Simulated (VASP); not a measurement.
Wanted: the native input for a VASP 6.6.1 run.

```yaml
Task: single point
Functional: PBEsol
Potentials_or_basis: VASP PAW PBE potentials, release 64 (O, C)
Cutoff: 520 eV
k_mesh: 1 × 1 × 1
Occupations: fermi-dirac, width 0.02 eV
Spin: no spin polarisation
Dipole_correction: no
Further_INCAR_settings: ALGO = Normal; EDIFF = 1e-06; NBANDS = 54
```

The structure of CO lies in POSCAR:

```
CO
1.0
    7.7417530000      0.0000000000      0.0000000000
    0.0000000000      7.7417530000      0.0000000000
    0.0000000000      0.0000000000      7.7417530000
O C
8 8
Direct
    0.7594533176      0.2753639906      0.7997025997
    0.0750605192      0.8551551567      0.3077339202
    0.4865048007      0.7949104034      0.6072784807
    0.0332999516      1.0162168697      0.7829492881
    0.3734425524      0.4266475564      0.7799396338
    0.8151512971      0.3369521089      0.2177542993
    0.3094518774      0.1121322264      0.0748538477
    0.4005036069      0.5825295640      0.2044885700
    0.8661087482      0.3715695915      0.8086798946
    0.0122840395      0.8463974503      0.4405074665
    0.5468141389      0.9154257440      0.6609355788
    0.1023153283      1.0186452603      0.6524620457
    0.2946619454      0.3954014033      0.6576546681
    0.6954238917      0.2982528634      0.2915618724
    0.2736847843      0.1344140016      0.2173538732
    0.2799107644      0.5565535351      0.1292859640
```

The input as run:

INCAR

```
SYSTEM = CO
ALGO     = Normal         ! electronic algorithm
EDIFF    = 1E-6           ! SCF threshold, eV
ENCUT    = 520            ! plane-wave cutoff, eV
GGA      = PS             ! functional
GGA_COMPAT= .FALSE.      
ISIF     = 2              ! what is computed and relaxed
ISMEAR   = -1             ! smearing method
LASPH    = .TRUE.         ! aspherical terms in the spheres
LCHARG   = .FALSE.        ! write CHGCAR
LREAL    = .FALSE.        ! projectors in reciprocal space
LWAVE    = .FALSE.        ! write WAVECAR
NBANDS   = 54             ! bands
NELM     = 120            ! most SCF steps
PREC     = Accurate       ! precision mode
SIGMA    = 0.02           ! smearing width, eV
```

KPOINTS

```
k-points
0
G
  1 1 1
  0 0 0
```

Potentials or basis: VASP PAW PBE potentials, release 64 (O, C).

Run with:

```console
$ cat potpaw_PBE.64/O/POTCAR potpaw_PBE.64/C/POTCAR > POTCAR
$ mpirun -np 1 vasp_gam > vasp.out
```

It gave:

```json
{
 "Pressure": "1.5 GPa",
 "Largest force": "3.482 eV/Å"
}
```

Caveat: the k points lie up to 0.81 Å⁻¹ apart; the PAW data sets were made with another functional, which shifts forces and pressure a little.

Run time: 60 s on 1 thread of AMD EPYC 7R13 (shared host), peak memory 0.4 GiB.
